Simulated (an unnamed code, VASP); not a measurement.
## BaZrO3: VASP beside the unnamed code

POSCAR

```
BaZrO3
1.0
    4.2053551733      0.0000000000      0.0000000000
    0.0000000000      4.2053551733      0.0000000000
    0.0000000000      0.0000000000      4.2053551733
Ba Zr O
1 1 3
Direct
    0.0000000000      0.0000000000      0.0000000000
    0.5000000000      0.5000000000      0.5000000000
    0.5000000000      0.5000000000      0.0000000000
    0.5000000000      0.0000000000      0.5000000000
    0.0000000000      0.5000000000      0.5000000000
```

The input INCAR.step1:

```
SYSTEM = BaZrO3
PREC = Accurate
ENCUT = 1480
ISMEAR = 0
SIGMA = 0.01
LREAL = .FALSE.
LASPH = .TRUE.
NELM = 120
NBANDS = 28
GGA = PE
ALGO = Normal
EDIFF = 1E-5
LWAVE = .TRUE.
LCHARG = .FALSE.
GGA_COMPAT = .FALSE.
```

The input INCAR.step2:

```
SYSTEM = BaZrO3
PREC = Accurate
ENCUT = 1480
EDIFF = 1E-6
ISMEAR = 0
SIGMA = 0.01
LREAL = .FALSE.
LASPH = .TRUE.
NELM = 120
ALGO = Normal
ISIF = 2
LWAVE = .FALSE.
LCHARG = .TRUE.
METAGGA = R2SCAN
LMIXTAU = .TRUE.
LELF = .TRUE.
LVHAR = .TRUE.
NBANDS = 28
ISTART = 1
GGA_COMPAT = .FALSE.
```

The input KPOINTS:

```
regular mesh
0
G
  6 6 6
  0 0 0
```

Input for the unnamed code:

```yaml
crystal:
  lattice:
    - [4.2053551733, 0.0, 0.0]
    - [0.0, 4.2053551733, 0.0]
    - [0.0, 0.0, 4.2053551733]
  atoms:
    - { symbol: Ba, position: [0.0, 0.0, 0.0] }
    - { symbol: Zr, position: [0.5, 0.5, 0.5] }
    - { symbol: O, position: [0.5, 0.5, 0.0] }
    - { symbol: O, position: [0.5, 0.0, 0.5] }
    - { symbol: O, position: [0.0, 0.5, 0.5] }
kpoints:
  mp_grid: { grid: [6, 6, 6] }
  band_path:
    path: [[0.0, 0.0, 0.0], [0.0, 0.5, 0.0], [0.5, 0.5, 0.0], [0.5, 0.5, 0.5]]
    npoints: 1
hamiltonian:
  xc: r2scan
scf:
  occupations: { method: fixed }
  n_extra_bands: 5
output:
  forces: true
  stress: true
  eigenvalues: true
```

Alike in both runs: task single point; functional r2SCAN; k mesh 6 × 6 × 6; no spin polarisation.

```csv
,VASP,unnamed code
version,VASP 6.6.1,unnamed code
potentials or method,"VASP PAW PBE potentials, release 64 (Ba_sv, Zr_sv, O_h)","plane waves, PAW"
plane-wave cutoff (eV),1480,500
occupations,"gaussian, width 0.01 eV",fixed
valence electrons in the cell,40,40
```

The unnamed code gave:

```
gap on the k mesh at the Fermi level (eV) : 3.73
pressure (GPa)                            : 0.0
```

Q: What did VASP give for the same quantities?

A: gap on the k mesh at the Fermi level (eV): 3.69; pressure (GPa): 0.9.

VASP's potentials were made for PBE, not for r2SCAN.

Spin-orbit coupling is off throughout.

How long it took:

|  | VASP | unnamed code |
| --- | --- | --- |
| wall time | not given | 3.6 s |
| run on | 1 core | 2 threads |
| processor | Intel Xeon Platinum 8488C (Sapphire Rapids) | Intel Xeon Platinum 8375C (Ice Lake) |
| launch command | `mpirun -np 1 vasp_std > vasp.out` | `dft run input.yaml --threads 2 --pin off --max-ram 3686MiB --backend cpu --events-out ev --progress --plain --runs-dir out` |

Each run was timed once on a shared host, so it is rough. A time includes anything else that the run computed. The unnamed code was a development build.
